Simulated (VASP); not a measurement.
# LaTe (Fm-3m) in VASP: further runs, part 2 of 2

VASP 6.6.1. The steps go on from the part before.

**4. Electric field gradients, LDA (32.44 Å³/atom)**

This run uses another cell than the first one, of 32.44 Å³/atom.

The input, INCAR:

```
SYSTEM = LaTe
  PREC = Accurate
  ENCUT = 520
  EDIFF = 1E-8
  ISMEAR = -1
  SIGMA = 0.08
  LREAL = .FALSE.
  LASPH = .TRUE.
  NELM = 100
  ALGO = Normal
  ISIF = 2
  LWAVE = .FALSE.
  LCHARG = .FALSE.
  GGA = CA
  LEFG = .TRUE.
  NBANDS = 16
```

The input, KPOINTS:

```
regular mesh
0
G
  10 10 10
  0 0 0
```

The input, POSCAR:

```
LaTe
1.0
    0.0000000000      3.1894490151      3.1894490151
    3.1894490151      0.0000000000      3.1894490151
    3.1894490151      3.1894490151      0.0000000000
La Te
1 1
Direct
    0.0000000000      0.0000000000      0.0000000000
    0.5000000000      0.5000000000      0.5000000000
```

Potentials or basis: VASP PAW LDA potentials, release 64 (La, Te).

The run is started by

```console
cat potpaw_LDA.64/La/POTCAR potpaw_LDA.64/Te/POTCAR > POTCAR
mpirun -np 1 vasp_std > vasp.out
```

OUTCAR:

```text
SYSTEM = LaTe
   PREC = Accurate
   ENCUT = 520
   EDIFF = 1E-8
   ISMEAR = -1
   LREAL = .FALSE.
   LASPH = .TRUE.
   NELM = 100
   ISIF = 2
   GGA = CA

 ion  position               nearest neighbor table
   1  0.000  0.000  0.000-   2 3.19   2 3.19   2 3.19   2 3.19   2 3.19   2 3.19
   2  0.500  0.500  0.500-   1 3.19   1 3.19   1 3.19   1 3.19   1 3.19   1 3.19

  LATTYP: Found a face centered cubic cell.
 ALAT       =     6.3788980302

  Lattice vectors:

 A1 = (   0.0000000000,   3.1894490151,   3.1894490151)
 A2 = (   3.1894490151,   0.0000000000,   3.1894490151)
 A3 = (   3.1894490151,   3.1894490151,   0.0000000000)

Analysis of symmetry for initial positions (statically):
=====================================================================
 Subroutine PRICEL returns:
 Original cell was already a primitive cell.

 Routine SETGRP: Setting up the symmetry group for a
 face centered cubic supercell.

[... 645 lines left out ...]
      direct lattice vectors                 reciprocal lattice vectors
     0.000000000  3.189449015  3.189449015    -0.156766889  0.156766889  0.156766889
     3.189449015  0.000000000  3.189449015     0.156766889 -0.156766889  0.156766889
     3.189449015  3.189449015  0.000000000     0.156766889  0.156766889 -0.156766889

 POSITION                                       TOTAL-FORCE (eV/Angst)
 -----------------------------------------------------------------------------------
      0.00000      0.00000      0.00000         0.000000      0.000000     -0.000000
      3.18945      3.18945      3.18945        -0.000000     -0.000000      0.000000
 -----------------------------------------------------------------------------------
    total drift:                                0.000000      0.000000      0.000000

  FREE ENERGIE OF THE ION-ELECTRON SYSTEM (eV)
  ---------------------------------------------------
  free  energy   TOTEN  =       -12.6350263809 eV

  energy  without entropy=      -12.6035132103  energy(sigma->0) =      -12.61926980

 Electric field gradients (V/A^2)
---------------------------------------------------------------------
 ion       V_xx      V_yy      V_zz      V_xy      V_xz      V_yz
---------------------------------------------------------------------
   1      -0.000     0.000     0.000    -0.000    -0.000    -0.000
   2      -0.000     0.000     0.000    -0.000    -0.000    -0.000
---------------------------------------------------------------------

 Electric field gradients after diagonalization (V/A^2)
 (convention: |V_zz| > |V_xx| > |V_yy|)
----------------------------------------------------------------------
 ion       V_xx      V_yy      V_zz     asymmetry (V_yy - V_xx)/ V_zz
----------------------------------------------------------------------
   1       0.000     0.000    -0.000       0.000
   2       0.000     0.000    -0.000       0.000
----------------------------------------------------------------------

           NMR quadrupolar parameters

 Cq : quadrupolar parameter    Cq=e*Q*V_zz/h
 eta: asymmetry parameters     (V_yy - V_xx)/ V_zz
 Q  : nuclear electric quadrupole moment in mb (millibarn)
----------------------------------------------------------------------
 ion       Cq(MHz)       eta       Q (mb)
----------------------------------------------------------------------
   1      -0.000       0.000       1.000
   2      -0.000       0.000       1.000
----------------------------------------------------------------------
```

It took 38 s on 1 thread of Intel Xeon 6975P-C (Granite Rapids), shared host; peak memory 0.21 GiB.

Results:

| Item | Value |
| --- | --- |
| Free energy | -12.6350 eV |
| Pressure | -0.9 GPa |
| Band gap on the k mesh | zero (an odd number of electrons rules out a gap without spin polarisation) |
| Largest electric field gradient by atom | under 0.05 V/Å² on every atom |

Levels at points of the mesh, in eV from the Fermi level:
| k point | band 5 | band 6 | band 7 | band 8 | band 9 | band 10 | band 11 | band 12 | band 13 | band 14 |
| --- | --- | --- | --- | --- | --- | --- | --- | --- | --- | --- |
| (0.00, 0.00, 0.00) | -12.38 | -2.27 | -2.27 | -2.27 | -0.02 | -0.02 | -0.02 | 0.69 | 0.69 | 1.03 |
| (0.50, 0.00, 0.00) | -11.17 | -5.29 | -3.92 | -3.92 | 0.78 | 1.13 | 1.13 | 1.36 | 1.36 | 1.46 |
| (0.50, 0.50, 0.00) | -12.03 | -3.58 | -2.66 | -2.66 | -1.66 | 1.23 | 1.24 | 1.32 | 1.32 | 1.46 |

Caveat: spin-orbit coupling is left out, which moves the levels of the heavy elements; an odd number of electrons without spin polarisation forces a metal; a magnetic or distorted state may lie lower.

**5. Electric field gradients, LDA (31.78 Å³/atom)**

This run uses another cell than the first one, of 31.78 Å³/atom.

The input, INCAR:

```
SYSTEM = LaTe
PREC     = Accurate       ! precision mode
ENCUT    = 520            ! plane-wave cutoff, eV
EDIFF    = 1E-8           ! SCF threshold, eV
ISMEAR   = -1             ! smearing method
SIGMA    = 0.08           ! smearing width, eV
LREAL    = .FALSE.        ! projectors in reciprocal space
LASPH    = .TRUE.         ! aspherical terms in the spheres
NELM     = 80             ! most SCF steps
ALGO     = Normal         ! electronic algorithm
ISIF     = 2              ! what is computed and relaxed
LWAVE    = .FALSE.        ! write WAVECAR
LCHARG   = .FALSE.        ! write CHGCAR
LEFG     = .TRUE.       
NBANDS   = 16             ! bands
```

KPOINTS is that of step 4.

The input, POSCAR:

```
LaTe
1.0
    0.0000000000      3.1676027883      3.1676027883
    3.1676027883      0.0000000000      3.1676027883
    3.1676027883      3.1676027883      0.0000000000
La Te
1 1
Direct
    0.0000000000      0.0000000000      0.0000000000
    0.5000000000      0.5000000000      0.5000000000
```

Potentials or basis: VASP PAW LDA potentials, release 64 (La, Te).

The run is started by

```console
cat potpaw_LDA.64/La/POTCAR potpaw_LDA.64/Te/POTCAR > POTCAR
mpirun -np 1 vasp_std > vasp.out
```

OUTCAR:

```text
SYSTEM = LaTe
   PREC = Accurate
   ENCUT = 520
   EDIFF = 1E-8
   ISMEAR = -1
   LREAL = .FALSE.
   LASPH = .TRUE.
   NELM = 80
   ISIF = 2

 ion  position               nearest neighbor table
   1  0.000  0.000  0.000-   2 3.17   2 3.17   2 3.17   2 3.17   2 3.17   2 3.17
   2  0.500  0.500  0.500-   1 3.17   1 3.17   1 3.17   1 3.17   1 3.17   1 3.17

  LATTYP: Found a face centered cubic cell.
 ALAT       =     6.3352055766

  Lattice vectors:

 A1 = (   0.0000000000,   3.1676027883,   3.1676027883)
 A2 = (   3.1676027883,   0.0000000000,   3.1676027883)
 A3 = (   3.1676027883,   3.1676027883,   0.0000000000)

Analysis of symmetry for initial positions (statically):
=====================================================================
 Subroutine PRICEL returns:
 Original cell was already a primitive cell.

 Routine SETGRP: Setting up the symmetry group for a
 face centered cubic supercell.

 Subroutine GETGRP returns: Found 48 space group operations
[... 645 lines left out ...]
     0.000000000  3.167602788  3.167602788    -0.157848074  0.157848074  0.157848074
     3.167602788  0.000000000  3.167602788     0.157848074 -0.157848074  0.157848074
     3.167602788  3.167602788  0.000000000     0.157848074  0.157848074 -0.157848074

 POSITION                                       TOTAL-FORCE (eV/Angst)
 -----------------------------------------------------------------------------------
      0.00000      0.00000      0.00000         0.000000     -0.000000      0.000000
      3.16760      3.16760      3.16760        -0.000000      0.000000     -0.000000
 -----------------------------------------------------------------------------------
    total drift:                                0.000000      0.000000      0.000000

  FREE ENERGIE OF THE ION-ELECTRON SYSTEM (eV)
  ---------------------------------------------------
  free  energy   TOTEN  =       -12.6373995542 eV

  energy  without entropy=      -12.6066695040  energy(sigma->0) =      -12.62203453

 Electric field gradients (V/A^2)
---------------------------------------------------------------------
 ion       V_xx      V_yy      V_zz      V_xy      V_xz      V_yz
---------------------------------------------------------------------
   1      -0.000    -0.000    -0.000    -0.000    -0.000    -0.000
   2      -0.000    -0.000     0.000     0.000     0.000     0.000
---------------------------------------------------------------------

 Electric field gradients after diagonalization (V/A^2)
 (convention: |V_zz| > |V_xx| > |V_yy|)
----------------------------------------------------------------------
 ion       V_xx      V_yy      V_zz     asymmetry (V_yy - V_xx)/ V_zz
----------------------------------------------------------------------
   1       0.000     0.000    -0.001       0.000
   2      -0.000    -0.000     0.000       0.000
----------------------------------------------------------------------

           NMR quadrupolar parameters

 Cq : quadrupolar parameter    Cq=e*Q*V_zz/h
 eta: asymmetry parameters     (V_yy - V_xx)/ V_zz
 Q  : nuclear electric quadrupole moment in mb (millibarn)
----------------------------------------------------------------------
 ion       Cq(MHz)       eta       Q (mb)
----------------------------------------------------------------------
   1      -0.000       0.000       1.000
   2       0.000       0.000       1.000
----------------------------------------------------------------------
```

OSZICAR:

```text
N       E                     dE             d eps       ncg     rms          rms(c)
DAV:   1     0.133446138398E+03    0.13345E+03   -0.58342E+03  1512   0.127E+03
DAV:   2     0.257354017892E+01   -0.13087E+03   -0.11652E+03  1896   0.188E+02
DAV:   3    -0.118460104092E+02   -0.14420E+02   -0.14023E+02  2080   0.953E+01
DAV:   4    -0.127050789517E+02   -0.85907E+00   -0.85104E+00  2624   0.185E+01
DAV:   5    -0.127267140545E+02   -0.21635E-01   -0.21623E-01  1984   0.267E+00    0.403E+00
DAV:   6    -0.126539316168E+02    0.72782E-01   -0.24345E-01  2528   0.436E+00    0.260E+00
DAV:   7    -0.126398214867E+02    0.14110E-01   -0.17326E-02  2248   0.750E-01    0.105E+00
DAV:   8    -0.126375530758E+02    0.22684E-02   -0.48714E-03  2456   0.397E-01    0.126E-01
DAV:   9    -0.126374030567E+02    0.15002E-03   -0.13087E-03  2000   0.176E-01    0.524E-02
DAV:  10    -0.126374016700E+02    0.13868E-05   -0.84508E-05  2520   0.662E-02    0.379E-02
DAV:  11    -0.126374000675E+02    0.16024E-05   -0.34802E-05  2632   0.376E-02    0.586E-03
DAV:  12    -0.126373996427E+02    0.42485E-06   -0.26556E-06  2640   0.127E-02    0.512E-03
DAV:  13    -0.126373995913E+02    0.51353E-07   -0.10908E-06  2600   0.869E-03    0.124E-03
DAV:  14    -0.126373995557E+02    0.35581E-07   -0.16545E-07  2432   0.280E-03    0.744E-04
DAV:  15    -0.126373995542E+02    0.15443E-08   -0.58765E-09  1808   0.707E-04
   1 F= -.12637400E+02 E0= -.12622035E+02  d E =-.307301E-01
```

stdout:

```text
POSCAR found type information on POSCAR LaTe
 POSCAR found :  2 types and       2 ions
 scaLAPACK will be used
 LDA part: xc-table for (Slater(with rela. corr.)+CA(PZ))
 , standard interpolation
 POSCAR, INCAR and KPOINTS ok, starting setup
 FFT: planning ... GRIDC
 FFT: planning ... GRID_SOFT
 FFT: planning ... GRID
 WAVECAR not read
 entering main loop
ion   1

ion   2
```

Wall time 41 s (1 thread of Intel Xeon 8481C, shared host); peak memory 0.22 GiB.

Results:

| Property | Result |
| --- | --- |
| Free energy | -12.6374 eV |
| Pressure | 0.4 GPa |
| Band gap on the k mesh | zero (an odd number of electrons rules out a gap without spin polarisation) |
| Largest electric field gradient by atom | under 0.05 V/Å² on every atom |

Caveat: spin-orbit coupling is left out, which moves the levels of the heavy elements; an odd number of electrons without spin polarisation forces a metal; a magnetic or distorted state may lie lower.

**6. Summary**

```csv
cell,gap on the mesh (eV),pressure (GPa)
"a = 4.541 Å, angles 60.0°, 2 atoms",none,-2.1
"a = 4.526 Å, angles 60.0°, 2 atoms",none,-1.6
"a = 4.511 Å, angles 60.0°, 2 atoms",none,-0.9
"a = 4.480 Å, angles 60.0°, 2 atoms",none,0.4
```

Alike in all rows: task electric field gradients; level LDA; potentials or basis VASP PAW LDA potentials, release 64 (La, Te); no spin polarisation; k mesh 10 × 10 × 10; cutoff (eV) 520; smearing fermi-dirac 0.08 eV.

Caveats: spin-orbit coupling is left out, which moves the levels of the heavy elements; an odd number of electrons without spin polarisation forces a metal; a magnetic or distorted state may lie lower.

Total energies depend on the potentials used, so only differences within one code and one set of settings carry meaning.
